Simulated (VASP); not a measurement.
Set up this calculation in VASP 6.6.1, as the native input.

```
Task                    : single point
Functional              : PBE
Potentials or basis     : VASP PAW PBE potentials, release 64 (Si, Ge_d)
Cutoff                  : 410 eV
k mesh                  : 12 × 12 × 12
Occupations             : gaussian, width 0.1 eV
Spin                    : no spin polarisation
Dipole correction       : no
k mesh for the DOS      : 18 × 18 × 18
Occupations for the DOS : tetrahedron
Further INCAR settings  : ALGO = Normal; EDIFF = 1e-06
```

Crystal: Si3Ge.

```
Si Ge
1.0
     0.00000    3.16849    3.16849
     3.16849    0.00000    3.16849
     3.16849    3.16849    0.00000
Si Ge
3 1
Direct
  0.25000 0.25000 0.25000
  0.75000 0.75000 0.75000
  0.50000 0.50000 0.50000
  0.00000 0.00000 0.00000
```

These files were run (other wordings do the same):

POSCAR

```
Si3Ge
1.0
    0.0000000000      3.1684927967      3.1684927967
    3.1684927967      0.0000000000      3.1684927967
    3.1684927967      3.1684927967      0.0000000000
Si Ge
3 1
Direct
    0.2500000000      0.2500000000      0.2500000000
    0.7500000000      0.7500000000      0.7500000000
    0.5000000000      0.5000000000      0.5000000000
    0.0000000000      0.0000000000      0.0000000000
```

INCAR.step1

```
PREC     = Accurate       # precision mode
ENCUT    = 410            # plane-wave cutoff, eV
EDIFF    = 1E-6           # SCF threshold, eV
ISMEAR   = 0              # smearing method
SIGMA    = 0.1            # smearing width, eV
LREAL    = F              # projectors in reciprocal space
LASPH    = T              # aspherical terms in the spheres
NELM     = 120            # most SCF steps
ALGO     = Normal         # electronic algorithm
ISIF     = 2              # what is computed and relaxed
LWAVE    = F              # write WAVECAR
LCHARG   = T              # write CHGCAR
GGA      = PE             # functional
NBANDS   = 21             # bands
GGA_COMPAT= F            
NEDOS    = 2001           # points of the DOS
LORBIT   = 11             # projections on sites
```

KPOINTS.step1

```
regular mesh
0
Gamma
  12 12 12
```

INCAR.step2

```
PREC     = Accurate       # precision mode
ENCUT    = 410            # plane-wave cutoff, eV
EDIFF    = 1E-6           # SCF threshold, eV
ISMEAR   = -5             # smearing method
SIGMA    = 0.1            # smearing width, eV
LREAL    = F              # projectors in reciprocal space
LASPH    = T              # aspherical terms in the spheres
NELM     = 120            # most SCF steps
ALGO     = Normal         # electronic algorithm
ISIF     = 2              # what is computed and relaxed
LWAVE    = F              # write WAVECAR
LCHARG   = F              # write CHGCAR
GGA      = PE             # functional
LORBIT   = 11             # projections on sites
NEDOS    = 2001           # points of the DOS
ICHARG   = 11             # starting density
GGA_COMPAT= F
```

KPOINTS.step2

```
regular mesh
0
Gamma
  18 18 18
```

Potentials or basis: VASP PAW PBE potentials, release 64 (Si, Ge_d).

The run is started by

```bash
$ cat potpaw_PBE.64/Si/POTCAR potpaw_PBE.64/Ge_d/POTCAR > POTCAR
$ cp INCAR.step1 INCAR
$ cp KPOINTS.step1 KPOINTS
$ mpirun -np 1 vasp_std > vasp.out
$ cp INCAR.step2 INCAR
$ cp KPOINTS.step2 KPOINTS
$ mpirun -np 1 vasp_std > vasp.out
```

It gave:

| Item | Value |
| --- | --- |
| Valence electrons inside the program's atomic spheres | Si 1.54, 1.53 (each value once); Ge 12.28 |

Caveat: the highest band is partly filled, so the run has too few bands.

Wall time 3.3 min on 1 thread of Intel Xeon 8481C, with other jobs on the host, peak memory 0.26 GiB.
